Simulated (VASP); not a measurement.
# Ti (P6_3/mmc) in VASP: single point with PBEsol

Aim: the single point of Ti with PBEsol.

Program: VASP 6.6.1. These are calculated values, not measurements. Logs are shortened: lines on timing, memory, paths and dates and some standing lists are left out, and cuts for length are marked.

**1. The cell of the first run**

It takes space group P6_3/mmc (No. 194, hexagonal). The conventional cell has a = 2.904 Å, b = 2.904 Å, c = 4.679 Å, α = 90.00°, β = 90.00°, γ = 120.00°. Within 3.8 Å of Ti (site symmetry -6m2) lie 12 Ti at 2.88 to 2.90 Å.

**2. Single point, PBEsol**

Input file INCAR:

```
ALGO = Normal
EDIFF = 1E-6
ENCUT = 500
GGA = PS
GGA_COMPAT = False
ISIF = 2
ISMEAR = 0
LASPH = True
LCHARG = False
LREAL = False
LWAVE = False
NBANDS = 19
NELM = 120
PREC = Accurate
SIGMA = 0.1
```

Input file KPOINTS:

```
k-points
0
Gamma
  12 12 8
```

Input file POSCAR:

```
Ti
1.0
    2.9036957661      0.0000000000      0.0000000000
   -1.4518478830      2.5146742983      0.0000000000
    0.0000000000      0.0000000000      4.6786239888
Ti
2
Direct
    0.3333333333      0.6666666667      0.2500000000
    0.6666666667      0.3333333333      0.7500000000
```

Potentials or basis: VASP PAW PBE potentials, release 64 (Ti_sv).

On the command line:

```console
$ cat potpaw_PBE.64/Ti_sv/POTCAR > POTCAR
$ mpirun -np 1 vasp_std > vasp.out
```

OUTCAR:

```text
EDIFF = 1E-6
   ENCUT = 500
   GGA = PS
   ISIF = 2
   ISMEAR = 0
   LASPH = True
   LREAL = False
   NELM = 120
   PREC = Accurate

 ion  position               nearest neighbor table
   1  0.333  0.667  0.250-   2 2.88   2 2.88   2 2.88   2 2.88   2 2.88   2 2.88
   2  0.667  0.333  0.750-   1 2.88   1 2.88   1 2.88   1 2.88   1 2.88   1 2.88

  LATTYP: Found a hexagonal cell.
 ALAT       =     2.9036957661
 C/A-ratio  =     1.6112652170

  Lattice vectors:

 A1 = (   2.9036957661,   0.0000000000,   0.0000000000)
 A2 = (  -1.4518478830,   2.5146742983,   0.0000000000)
 A3 = (   0.0000000000,   0.0000000000,   4.6786239888)

Analysis of symmetry for initial positions (statically):
=====================================================================
 Subroutine PRICEL returns:
 Original cell was already a primitive cell.

 Routine SETGRP: Setting up the symmetry group for a
 hexagonal supercell.

 Subroutine GETGRP returns: Found 24 space group operations
 (whereof 12 operations were pure point group operations)
 out of a pool of 24 trial point group operations.

The static configuration has the point symmetry D_3d.
 The point group associated with its full space group is D_6h.

Analysis of symmetry for dynamics (positions and initial velocities):
=====================================================================
 Subroutine PRICEL returns:
 Original cell was already a primitive cell.

 Routine SETGRP: Setting up the symmetry group for a
 hexagonal supercell.

 Subroutine GETGRP returns: Found 24 space group operations
 (whereof 12 operations were pure point group operations)
 out of a pool of 24 trial point group operations.

The dynamic configuration has the point symmetry D_3d.
 The point group associated with its full space group is D_6h.

 Subroutine INISYM returns: Found 24 space group operations
 (whereof 12 operations are pure point group operations),
 and found     1 'primitive' translations

----------------------------------------------------------------------------------------

                                     Primitive cell

  volume of cell :      34.1626

  direct lattice vectors                    reciprocal lattice vectors
     2.903695766  0.000000000  0.000000000     0.344388697  0.198832907  0.000000000
    -1.451847883  2.514674298  0.000000000     0.000000000  0.397665813  0.000000000
     0.000000000  0.000000000  4.678623989     0.000000000  0.000000000  0.213738057

  length of vectors
     2.903695766  2.903695766  4.678623989     0.397665813  0.397665813  0.213738057

[... 79 lines left out ...]
   NELM   =    120;   NELMIN=  2; NELMDL= -5     # of ELM steps
   EDIFF  = 0.1E-05   stopping-criterion for ELM
   LREAL  =      F    real-space projection
   EDIFFG = 0.1E-04   stopping-criterion for IOM
   NSW    =      0    number of steps for IOM
   IBRION =     -1    ionic relax: 0-MD 1-quasi-New 2-CG
   NFREE  =      0    steps in history (QN), initial steepest desc. (CG)
   ISIF   =      2    stress and relaxation
   ISYM   =      2    0-nonsym 1-usesym 2-fastsym
   POTIM  = 0.5000    time-step for ionic-motion
   TEBEG  =    0.0;   TEEND  =   0.0 temperature during run
   PSTRESS=    0.0 pullay stress
   NELECT =      24.0000    total number of electrons
   NUPDOWN=      -1.0000    fix difference up-down
   EMIN   =  10.00;   EMAX   =-10.00  energy-range for DOS
   EFERMI =   0.00;   METHOD = LEGACY
   ISMEAR =     0;   SIGMA  =   0.10  broadening in eV -4-tet -1-fermi 0-gaus
   EFERMI_NEDOS =   21; number of points for ismear=-14 and -15
   IALGO  =     38    algorithm
   IMIX   =      4    mixing-type and parameters
     AMIX     =   0.40;   BMIX     =  1.00
     AMIX_MAG =   1.60;   BMIX_MAG =  1.00
  volume/ion in A,a.u.               =      17.08       115.27
  Fermi-wavevector in a.u.,A,eV,Ry     =   1.455330  2.750176 28.816954  2.117986
  Thomas-Fermi vector in A             =   2.572377
   LORBIT       =      0    0 simple, 1 ext, 2 COOP (PROOUT), +10 PAW based schemes
   GGA     = PS    functional components
   LHFCALC =     F    Hartree Fock is set to
   AEXX    =    0.0000 exact exchange contribution
   IVDW    =     0    specifies the selected vdW correction
   LEPSILON=     F    determine dielectric tensor
   LRPA    =     F    only Hartree local field effects (RPA)
 non-spin polarized calculation
 Gauss-broadening in eV      SIGMA  =   0.10
  energy-cutoff  :      500.00
  volume of cell :       34.16
 maximum number of plane-waves:       885
 NGX is ok and might be reduce to    24

 number of electron      23.9999995 magnetization

 Free energy of the ion-electron system (eV)
  ---------------------------------------------------
  ext. energy  EPLUGINS =         0.00000000
  ---------------------------------------------------
  free energy    TOTEN  =       -16.67427723 eV

  energy without entropy =      -16.66416280  energy(sigma->0) =      -16.66922002

 E-fermi :   8.3982     XC(G=0): -11.7152

 val. band max:        8.3965607222   @ k =   0.3333   0.3333   0.2500
 cond. band min:       8.4021111930   @ k =   0.1667  -0.0000   0.1250
 fundamental gap:      0.0055504708
 Fermi energy:         8.3981715540

 k-point     1 :       0.0000    0.0000    0.0000
  band No.  band energies     occupation
      1     -48.2096      2.00000
      2     -48.0695      2.00000
      3     -24.9079      2.00000
      4     -24.2223      2.00000
      5     -24.2223      2.00000
      6     -24.1751      2.00000
[... 505 lines left out ...]
      6     -24.3355      2.00000
[... 11 lines left out ...]
     18      11.2364      0.00000
     19      11.9151      0.00000

 [... further k-points ...]

------------------------ aborting loop because EDIFF is reached ----------------------------------------

  FORCE on cell =-STRESS in cart. coord.  units (eV):
  Direction    XX          YY          ZZ          XY          YZ          ZX
  --------------------------------------------------------------------------------------
  -------------------------------------------------------------------------------------
  Total       -0.4324981     -0.4324981     -0.8842998     -0.0000000      0.0000000      0.0000000
  in kB      -20.2835398    -20.2835398    -41.4723954     -0.0000000      0.0000000      0.0000000
  external PRESSURE =     -27.3464917 kB  Pullay stress =       0.0000000 kB

 VOLUME and BASIS-vectors are now :
 -----------------------------------------------------------------------------
  energy-cutoff  :      500.00
  volume of cell :       34.16
      direct lattice vectors                 reciprocal lattice vectors
     2.903695766  0.000000000  0.000000000     0.344388697  0.198832907  0.000000000
    -1.451847883  2.514674298  0.000000000     0.000000000  0.397665813  0.000000000
     0.000000000  0.000000000  4.678623989     0.000000000  0.000000000  0.213738057

 POSITION                                       TOTAL-FORCE (eV/Angst)
 -----------------------------------------------------------------------------------
     -0.00000      1.67645      1.16966        -0.000000      0.000000      0.000000
      1.45185      0.83822      3.50897         0.000000     -0.000000      0.000000
 -----------------------------------------------------------------------------------
    total drift:                               -0.000000      0.000000     -0.000000

  FREE ENERGIE OF THE ION-ELECTRON SYSTEM (eV)
  ---------------------------------------------------
  free  energy   TOTEN  =       -16.6742772327 eV

  energy  without entropy=      -16.6641627974  energy(sigma->0) =      -16.66922002
```

Run time: 46 s. Hardware: 1 thread of Intel Xeon (Emerald Rapids), shared host; peak memory 0.18 GiB.

Results:

```
Free energy            : -16.6743 eV
Pressure               : -2.7 GPa
Band gap on the k mesh : zero (bands 12 and 13 overlap by 1.02 eV)
```

Stress tensor (GPa, compression positive):
```
-2.03  0.00  0.00
 0.00 -2.03  0.00
 0.00  0.00 -4.15
```

Levels at points of the mesh, in eV from the Fermi level:
| k point | band 9 | band 10 | band 11 | band 12 | band 13 | band 14 | band 15 | band 16 |
| --- | --- | --- | --- | --- | --- | --- | --- | --- |
| (0.00, 0.00, 0.00) | -6.26 | -2.76 | 0.66 | 0.78 | 0.79 | 0.79 | 1.27 | 1.27 |
| (0.50, 0.00, 0.00) | -2.37 | -2.22 | -1.93 | -0.55 | 0.55 | 0.56 | 1.12 | 3.48 |
| (0.00, 0.00, 0.50) | -4.42 | -4.42 | 0.01 | 0.01 | 0.72 | 0.72 | 0.72 | 0.72 |
| (0.50, 0.00, 0.50) | -2.61 | -2.61 | -0.88 | -0.88 | 1.38 | 1.38 | 1.79 | 1.79 |

Caveat: the PAW data sets were made with another functional, which shifts forces and pressure a little.
